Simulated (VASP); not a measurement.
Input of a VASP 6.6.1 run:

File INCAR:

```
  PREC = Accurate
  ENCUT = 520
  EDIFF = 1E-6
  ISMEAR = 0
  SIGMA = 0.05
  LREAL = False
  LASPH = True
  NELM = 150
  ALGO = Normal
  ISIF = 2
  LWAVE = False
  LCHARG = False
  ISPIN = 2
  MAGMOM = 2 0 0
  LORBIT = 11
  LMAXMIX = 6
  GGA = PS
  NBANDS = 30
```

KPOINTS

```
Automatic mesh
0
Gamma
  6 6 4
```

POSCAR

```
PaCuGe
1.0
    4.0209227734      0.0000000000      0.0000000000
   -2.0104613867      3.4822212685      0.0000000000
    0.0000000000      0.0000000000      4.3303609318
Pa Cu Ge
1 1 1
Direct
    0.0000000000      0.0000000000      0.0000000000
    0.6666666667      0.3333333333      0.5000000000
    0.3333333333      0.6666666667      0.5000000000
```

Potentials or basis: VASP PAW PBE potentials, release 64 (Pa, Cu, Ge_d).

Launch:

```bash
$ cat potpaw_PBE.64/Pa/POTCAR potpaw_PBE.64/Cu/POTCAR potpaw_PBE.64/Ge_d/POTCAR > POTCAR
$ mpirun -np 1 vasp_std > vasp.out
```

Q: What does it give for the band gap on the k mesh?

A: Zero (filled and empty bands overlap).

Q: Predict the net moment.

A: 0.00 μB per cell.

Q: Estimate the pressure.

A: -8.7 GPa.

Stress tensor (GPa, compression positive):
```
 -5.16   0.00   0.00
  0.00  -5.16   0.00
  0.00   0.00 -15.88
```

Caveat: the k points lie up to 0.36 Å⁻¹ apart; the PAW data sets were made with another functional, which shifts forces and pressure a little; spin-orbit coupling is left out, which moves the levels of the heavy elements.

Time and hardware: the PBEsol single point behind this (3 atoms in its input) took 2.1 min (wall time) on one MPI rank of AMD EPYC 7R13 (Zen 3). The host was shared, so the time is rough.
